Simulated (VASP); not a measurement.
# NaS6 (Pm-3m) in VASP: single point with PBE

Aim: the single point of NaS6 with PBE.

Program: VASP 6.6.1. These are calculated values, not measurements. Logs are shortened: lines on timing, memory, paths and dates and some standing lists are left out, and cuts for length are marked.

### Step 1. The cell of the first run

The structure is cubic, space group Pm-3m (No. 221). Conventional cell: a = 6.336 Å, b = 6.336 Å, c = 6.336 Å, α = 90.00°, β = 90.00°, γ = 90.00°. Within 2.6 Å of S (site symmetry 4mm) lie 1 S at 1.96 Å.

The cell was generated, and may not be a known phase.

### Step 2. Single point, PBE

Contents of INCAR:

```
SYSTEM = NaS6
  PREC = Accurate
  ENCUT = 1130
  EDIFF = 1E-6
  ISMEAR = 0
  SIGMA = 0.1
  LREAL = .False.
  LASPH = .True.
  NELM = 120
  ALGO = Normal
  ISIF = 2
  LWAVE = .False.
  LCHARG = .True.
  GGA = PE
  LELF = .True.
  LVHAR = .True.
  NBANDS = 32
  GGA_COMPAT = .False.
```

Contents of KPOINTS:

```
Automatic mesh
0
Gamma
  6 6 6
  0 0 0
```

Contents of POSCAR:

```
NaS6
1.0
    6.3359646821      0.0000000000      0.0000000000
    0.0000000000      6.3359646821      0.0000000000
    0.0000000000      0.0000000000      6.3359646821
Na S
1 6
Direct
    0.0000000000      0.0000000000      0.0000000000
    0.1546404168      0.5000000000      0.5000000000
    0.5000000000      0.1546404168      0.5000000000
    0.8453595832      0.5000000000      0.5000000000
    0.5000000000      0.8453595832      0.5000000000
    0.5000000000      0.5000000000      0.1546404168
    0.5000000000      0.5000000000      0.8453595832
```

Potentials or basis: VASP PAW PBE potentials, release 64 (Na_sv, S).

Launch:

```
cat potpaw_PBE.64/Na_sv/POTCAR potpaw_PBE.64/S/POTCAR > POTCAR
mpirun -np 1 vasp_std > vasp.out
```

OUTCAR:

```text
SYSTEM = NaS6
   PREC = Accurate
   ENCUT = 1130
   EDIFF = 1E-6
   ISMEAR = 0
   LREAL = .False.
   LASPH = .True.
   NELM = 120
   ISIF = 2
   GGA = PE

 ion  position               nearest neighbor table
   1  0.000  0.000  0.000-
   2  0.155  0.500  0.500-   4 1.96
   3  0.500  0.155  0.500-   5 1.96
   4  0.845  0.500  0.500-   2 1.96
   5  0.500  0.845  0.500-   3 1.96
   6  0.500  0.500  0.155-   7 1.96
   7  0.500  0.500  0.845-   6 1.96

  LATTYP: Found a simple cubic cell.
 ALAT       =     6.3359646821

  Lattice vectors:

 A1 = (   6.3359646821,   0.0000000000,   0.0000000000)
 A2 = (   0.0000000000,   6.3359646821,   0.0000000000)
 A3 = (   0.0000000000,   0.0000000000,   6.3359646821)

Analysis of symmetry for initial positions (statically):
=====================================================================
 Subroutine PRICEL returns:
 Original cell was already a primitive cell.

 Routine SETGRP: Setting up the symmetry group for a
 simple cubic supercell.

 Subroutine GETGRP returns: Found 48 space group operations
 (whereof 48 operations were pure point group operations)
 out of a pool of 48 trial point group operations.

The static configuration has the point symmetry O_h .

Analysis of symmetry for dynamics (positions and initial velocities):
=====================================================================
 Subroutine PRICEL returns:
 Original cell was already a primitive cell.

 Routine SETGRP: Setting up the symmetry group for a
 simple cubic supercell.

 Subroutine GETGRP returns: Found 48 space group operations
 (whereof 48 operations were pure point group operations)
 out of a pool of 48 trial point group operations.

The dynamic configuration has the point symmetry O_h .

 Subroutine INISYM returns: Found 48 space group operations
 (whereof 48 operations are pure point group operations),
 and found     1 'primitive' translations

----------------------------------------------------------------------------------------

                                     Primitive cell

  volume of cell :     254.3538

  direct lattice vectors                    reciprocal lattice vectors
     6.335964682  0.000000000  0.000000000     0.157829163  0.000000000  0.000000000
     0.000000000  6.335964682  0.000000000     0.000000000  0.157829163  0.000000000
     0.000000000  0.000000000  6.335964682     0.000000000  0.000000000  0.157829163

  length of vectors
     6.335964682  6.335964682  6.335964682     0.157829163  0.157829163  0.157829163

  position of ions in fractional coordinates (direct lattice)
     0.000000000  0.000000000  0.000000000
     0.154640417  0.500000000  0.500000000
     0.500000000  0.154640417  0.500000000
     0.845359583  0.500000000  0.500000000
     0.500000000  0.845359583  0.500000000
     0.500000000  0.500000000  0.154640417
     0.500000000  0.500000000  0.845359583

  ion indices of the primitive-cell ions
   primitive index   ion index
                 1           1
                 2           2
                 3           3
                 4           4
                 5           5
                 6           6
                 7           7

----------------------------------------------------------------------------------------

 KPOINTS: Automatic mesh

Automatic generation of k-mesh.
 Grid dimensions read from file:
 generate k-points for:    6    6    6

 Generating k-lattice:

  Cartesian coordinates                     Fractional coordinates (reciprocal lattice)
     0.026304860  0.000000000  0.000000000     0.166666667  0.000000000  0.000000000
     0.000000000  0.026304860  0.000000000     0.000000000  0.166666667  0.000000000
     0.000000000  0.000000000  0.026304860     0.000000000  0.000000000  0.166666667

  Length of vectors
     0.026304860  0.026304860  0.026304860

  Shift w.r.t. Gamma in fractional coordinates (k-lattice)
     0.000000000  0.000000000  0.000000000

 Subroutine IBZKPT returns following result:
 ===========================================

 Found     20 irreducible k-points:

 Following reciprocal coordinates:
            Coordinates               Weight
  0.000000  0.000000  0.000000      1.000000
  0.166667  0.000000  0.000000      6.000000
  0.333333  0.000000  0.000000      6.000000
  0.500000  0.000000  0.000000      3.000000
  0.166667  0.166667  0.000000     12.000000
  0.333333  0.166667  0.000000     24.000000
[... 12 lines left out ...]
  0.500000  0.500000  0.333333      6.000000
  0.500000  0.500000  0.500000      1.000000
   k-points           NKPTS =     20   k-points in BZ     NKDIM =     20   number of bands    NBANDS=     32
   number of dos      NEDOS =    301   number of ions     NIONS =      7
   total plane-waves  NPLWV = 343000
   dimension x,y,z NGX =    70 NGY =   70 NGZ =   70
   dimension x,y,z NGXF=   140 NGYF=  140 NGZF=  140
   ions per type =               1   6
   NGX,Y,Z   is equivalent  to a cutoff of  18.37, 18.37, 18.37 a.u.
   NGXF,Y,Z  is equivalent  to a cutoff of  36.73, 36.73, 36.73 a.u.
 SYSTEM =  NaS6
   PREC   = accura    normal or accurate (medium, high low for compatibility)
   ISTART =      0    job   : 0-new  1-cont  2-samecut
   ICHARG =      2    charge: 1-file 2-atom 10-const
   ISPIN  =      1    spin polarized calculation?
   LNONCOLLINEAR =      F non collinear calculations
   LSORBIT =      F    spin-orbit coupling
   LASPH  =      T    aspherical Exc in radial PAW
   ENCUT  = 1130.0 eV  83.05 Ry    9.11 a.u.  17.37 17.37 17.37*2*pi/ulx,y,z
   NELM   =    120;   NELMIN=  2; NELMDL= -5     # of ELM steps
   EDIFF  = 0.1E-05   stopping-criterion for ELM
   LREAL  =      F    real-space projection
[... 7 lines left out ...]
   TEBEG  =    0.0;   TEEND  =   0.0 temperature during run
   PSTRESS=    0.0 pullay stress
   NELECT =      45.0000    total number of electrons
   NUPDOWN=      -1.0000    fix difference up-down
   EMIN   =  10.00;   EMAX   =-10.00  energy-range for DOS
   EFERMI =   0.00;   METHOD = LEGACY
   ISMEAR =     0;   SIGMA  =   0.10  broadening in eV -4-tet -1-fermi 0-gaus
   EFERMI_NEDOS =   21; number of points for ismear=-14 and -15
   IALGO  =     38    algorithm
   IMIX   =      4    mixing-type and parameters
     AMIX     =   0.40;   BMIX     =  1.00
     AMIX_MAG =   1.60;   BMIX_MAG =  1.00
  volume/ion in A,a.u.               =      36.34       245.21
  Fermi-wavevector in a.u.,A,eV,Ry     =   0.919037  1.736728 11.491871  0.844629
  Thomas-Fermi vector in A             =   2.044186
   LORBIT       =      0    0 simple, 1 ext, 2 COOP (PROOUT), +10 PAW based schemes
   GGA     = PE    functional components
   LHFCALC =     F    Hartree Fock is set to
   AEXX    =    0.0000 exact exchange contribution
   IVDW    =     0    specifies the selected vdW correction
   LEPSILON=     F    determine dielectric tensor
   LRPA    =     F    only Hartree local field effects (RPA)
 non-spin polarized calculation
 Gauss-broadening in eV      SIGMA  =   0.10
  energy-cutoff  :     1130.00
  volume of cell :      254.35
 maximum number of plane-waves:     21987
 NGX is ok and might be reduce to    70

 number of electron      44.9999993 magnetization

 Free energy of the ion-electron system (eV)
  ---------------------------------------------------
  ext. energy  EPLUGINS =         0.00000000
  ---------------------------------------------------
  free energy    TOTEN  =       -24.16840115 eV

  energy without entropy =      -24.11716085  energy(sigma->0) =      -24.14278100

 E-fermi :   1.0577     XC(G=0):  -6.4876

 val. band max:        1.0575300078   @ k =   0.5000   0.3333   0.1667
 cond. band min:       1.0672731994   @ k =   0.5000   0.5000   0.1667
 fundamental gap:      0.0097431916
 Fermi energy:         1.0577428390

 k-point     1 :       0.0000    0.0000    0.0000
  band No.  band energies     occupation
      1     -53.9650      2.00000
      2     -25.8593      2.00000
      3     -25.8593      2.00000
      4     -25.8593      2.00000
      5     -14.6483      2.00000
      6     -14.0528      2.00000
[... 24 lines left out ...]
     31       5.5415      0.00000
     32       6.3300      0.00000

 k-point     2 :       0.1667    0.0000    0.0000
  band No.  band energies     occupation
      1     -53.9650      2.00000
      2     -25.8593      2.00000
      3     -25.8593      2.00000
      4     -25.8593      2.00000
      5     -14.6183      2.00000
      6     -14.0893      2.00000
[... 24 lines left out ...]
     31       5.7401      0.00000
     32       6.1663      0.00000

 k-point     3 :       0.3333    0.0000    0.0000
  band No.  band energies     occupation
      1     -53.9650      2.00000
      2     -25.8594      2.00000
      3     -25.8594      2.00000
      4     -25.8593      2.00000
      5     -14.5411      2.00000
      6     -14.1793      2.00000
[... 24 lines left out ...]
     31       5.9184      0.00000
     32       5.9184      0.00000

 k-point     4 :       0.5000    0.0000    0.0000
  band No.  band energies     occupation
      1     -53.9650      2.00000
      2     -25.8593      2.00000
      3     -25.8593      2.00000
      4     -25.8593      2.00000
      5     -14.4826      2.00000
      6     -14.2443      2.00000
[... 514 lines left out ...]
     31       6.3471      0.00000
     32       6.7731      0.00000

 k-point    19 :       0.5000    0.5000    0.3333
  band No.  band energies     occupation
      1     -53.9650      2.00000
      2     -25.8594      2.00000
      3     -25.8594      2.00000
      4     -25.8593      2.00000
      5     -14.2542      2.00000
      6     -14.2424      2.00000
[... 24 lines left out ...]
     31       6.3947      0.00000
     32       6.9835      0.00000

 k-point    20 :       0.5000    0.5000    0.5000
  band No.  band energies     occupation
      1     -53.9650      2.00000
      2     -25.8593      2.00000
      3     -25.8593      2.00000
      4     -25.8593      2.00000
      5     -14.2421      2.00000
      6     -14.2421      2.00000
[... 24 lines left out ...]
     31       6.9684      0.00000
     32       6.9840      0.00000

------------------------ aborting loop because EDIFF is reached ----------------------------------------

  FORCE on cell =-STRESS in cart. coord.  units (eV):
  Direction    XX          YY          ZZ          XY          YZ          ZX
  --------------------------------------------------------------------------------------
  -------------------------------------------------------------------------------------
  Total       -0.4123234     -0.4123234     -0.4123234      0.0000000      0.0000000     -0.0000000
  in kB       -2.5972296     -2.5972296     -2.5972296      0.0000000      0.0000000     -0.0000000
  external PRESSURE =      -2.5972296 kB  Pullay stress =       0.0000000 kB

 VOLUME and BASIS-vectors are now :
 -----------------------------------------------------------------------------
  energy-cutoff  :     1130.00
  volume of cell :      254.35
      direct lattice vectors                 reciprocal lattice vectors
     6.335964682  0.000000000  0.000000000     0.157829163  0.000000000  0.000000000
     0.000000000  6.335964682  0.000000000     0.000000000  0.157829163  0.000000000
     0.000000000  0.000000000  6.335964682     0.000000000  0.000000000  0.157829163

 POSITION                                       TOTAL-FORCE (eV/Angst)
 -----------------------------------------------------------------------------------
      0.00000      0.00000      0.00000         0.000000     -0.000000      0.000000
      0.97980      3.16798      3.16798        -0.197998     -0.000000      0.000000
      3.16798      0.97980      3.16798         0.000000     -0.197998      0.000000
      5.35617      3.16798      3.16798         0.197998     -0.000000      0.000000
      3.16798      5.35617      3.16798         0.000000      0.197998      0.000000
      3.16798      3.16798      0.97980        -0.000000     -0.000000     -0.197998
      3.16798      3.16798      5.35617         0.000000     -0.000000      0.197998
 -----------------------------------------------------------------------------------
    total drift:                               -0.000000      0.000000      0.000000

  FREE ENERGIE OF THE ION-ELECTRON SYSTEM (eV)
  ---------------------------------------------------
  free  energy   TOTEN  =       -24.1684011511 eV

  energy  without entropy=      -24.1171608500  energy(sigma->0) =      -24.14278100
```

Wall time 10 min (1 thread of Intel Xeon Platinum 8375C at 2.90GHz (Ice Lake), shared host); peak memory 0.88 GiB.

Results:

```yaml
Free_energy: -24.1684 eV
Pressure: -0.3 GPa
Largest_force: 0.198 eV/Å
Band_gap_on_the_k_mesh: zero (an odd number of electrons rules out a gap without spin polarisation)
```

Forces on the atoms (eV/Å):
```
Na   0.000  0.000  0.000
S   -0.198  0.000  0.000
S    0.000 -0.198  0.000
S    0.198  0.000  0.000
S    0.000  0.198  0.000
S    0.000  0.000 -0.198
S    0.000  0.000  0.198
```

Caveat: an odd number of electrons without spin polarisation forces a metal; a magnetic or distorted state may lie lower.
